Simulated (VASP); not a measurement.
A run of VASP 6.6.1 is set up as follows.

File POSCAR:

```
ZnS
1.0
    3.8083864859      0.0000000000      0.0000000000
   -1.9041932429      3.2981594442      0.0000000000
    0.0000000000      0.0000000000     24.8909590100
Zn S
8 8
Direct
    0.3333333300      0.6666666700      0.7499129200
    0.3333333300      0.6666666700      0.1247858200
    0.0000000000      0.0000000000      0.0000428700
    0.6666666700      0.3333333300      0.8753247300
    0.6666666700      0.3333333300      0.2499129200
    0.3333333300      0.6666666700      0.3753247300
    0.0000000000      0.0000000000      0.5000428700
    0.6666666700      0.3333333300      0.6247858200
    0.0000000000      0.0000000000      0.5937127400
    0.6666666700      0.3333333300      0.9689881200
    0.3333333300      0.6666666700      0.2185024700
    0.6666666700      0.3333333300      0.3439283300
    0.3333333300      0.6666666700      0.8439283300
    0.3333333300      0.6666666700      0.4689881200
    0.6666666700      0.3333333300      0.7185024700
    0.0000000000      0.0000000000      0.0937127400
```

Contents of INCAR.step1:

```
SYSTEM = ZnS
  PREC = Accurate
  ENCUT = 520
  ISMEAR = 0
  SIGMA = 0.1
  LREAL = Auto
  LASPH = .True.
  NELM = 100
  NBANDS = 86
  GGA = PE
  ALGO = Normal
  EDIFF = 1E-4
  LWAVE = .True.
  LCHARG = .False.
```

INCAR.step2

```
SYSTEM = ZnS
  PREC = Accurate
  ENCUT = 520
  EDIFF = 1E-6
  ISMEAR = 0
  SIGMA = 0.1
  LREAL = Auto
  LASPH = .True.
  NELM = 100
  ALGO = Normal
  ISIF = 2
  LWAVE = .False.
  LCHARG = .False.
  METAGGA = R2SCAN
  LMIXTAU = .True.
  NBANDS = 86
  ISTART = 1
```

KPOINTS

```
regular mesh
0
Gamma
  6 6 1
  0 0 0
```

Potentials or basis: VASP PAW PBE potentials, release 64 (Zn, S).

Launch:

```console
$ cat potpaw_PBE.64/Zn/POTCAR potpaw_PBE.64/S/POTCAR > POTCAR
$ cp INCAR.step1 INCAR
$ mpirun -np 1 vasp_std > vasp.out
$ cp INCAR.step2 INCAR
$ mpirun -np 1 vasp_std > vasp.out
```

Question: Predict the band gap on the k mesh.

Answer: 2.74 eV.

Question: What does it give for the pressure?

Answer: 0.2 GPa.

Question: Predict the largest force.

Answer: 0.023 eV/Å.

Forces on the atoms (eV/Å):
```
Zn   0.000  0.000  0.023
Zn   0.000  0.000  0.004
Zn   0.000  0.000  0.001
Zn   0.000  0.000 -0.016
Zn   0.000  0.000  0.023
Zn   0.000  0.000 -0.016
Zn   0.000  0.000  0.001
Zn   0.000  0.000  0.004
S    0.000  0.000 -0.002
S    0.000  0.000 -0.018
S    0.000  0.000  0.013
S    0.000  0.000 -0.005
S    0.000  0.000 -0.005
S    0.000  0.000 -0.018
S    0.000  0.000  0.013
S    0.000  0.000 -0.002
```

Caveat: the PAW data sets were made with another functional, which shifts forces and pressure a little.

Run time: the r2SCAN single point behind this (16 atoms in its input) took 9.9 min on one MPI rank of Intel Xeon 6975P-C (Granite Rapids). The host was shared, so the time is rough.
